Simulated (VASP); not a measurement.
## CdTe (CdTe (110), 3 layers): single point with PBE

The system is CdTe (CdTe (110), 3 layers), a slab with vacuum.

```
Cd Te
1.0
     4.67805    0.00000    0.00000
     0.00000    6.61577    0.00000
     0.00000    0.00000   20.67810
Cd Te
3 3
Direct
  0.25000 0.08480 0.41101
  0.75000 0.66963 0.50000
  0.25000 0.08481 0.58899
  0.75000 0.87598 0.37815
  0.25000 0.40879 0.50000
  0.75000 0.87599 0.62185
```

* Program: VASP 6.6.1
* Task: single point
* Functional: PBE
* Potentials or basis: VASP PAW PBE potentials, release 64 (Cd, Te)
* Cutoff: 520 eV
* k mesh: 6 × 4 × 1
* Occupations: fermi-dirac, width 0.02 eV
* Spin: no spin polarisation
* Dipole correction: yes
* Further INCAR settings: ALGO = Normal; EDIFF = 1e-07; NBANDS = 36

- Largest force: 0.031 eV/Å
- Band gap on the k mesh: 1.47 eV, direct

Forces in eV/Å, atoms in the order of the input:
```
Cd   0.000  0.014  0.000
Cd   0.000  0.003  0.001
Cd   0.000  0.013  0.000
Te   0.000 -0.019 -0.024
Te   0.000  0.008  0.000
Te   0.000 -0.019  0.023
```

Levels at points of the mesh, in eV from the valence-band top:
```
           k point  band 24  band 25  band 26  band 27  band 28  band 29  band 30  band 31
(0.00, 0.00, 0.00)    -0.57    -0.52    -0.50     0.00     1.47     2.54     2.66     3.14
(0.50, 0.00, 0.00)    -1.15    -1.06    -1.06    -0.60     1.90     2.68     3.13     3.13
(0.00, 0.50, 0.00)    -0.69    -0.64    -0.56    -0.35     2.03     2.04     2.55     3.58
(0.50, 0.50, 0.00)    -1.54    -1.22    -0.57    -0.48     2.04     3.11     3.27     3.32
```

Wall time 4.3 min on 1 thread of AMD EPYC 9R45 96-Core Processor (Zen 5), with other jobs on the host, peak memory 0.67 GiB.

Caveat: spin-orbit coupling is left out, which moves the levels of the heavy elements.
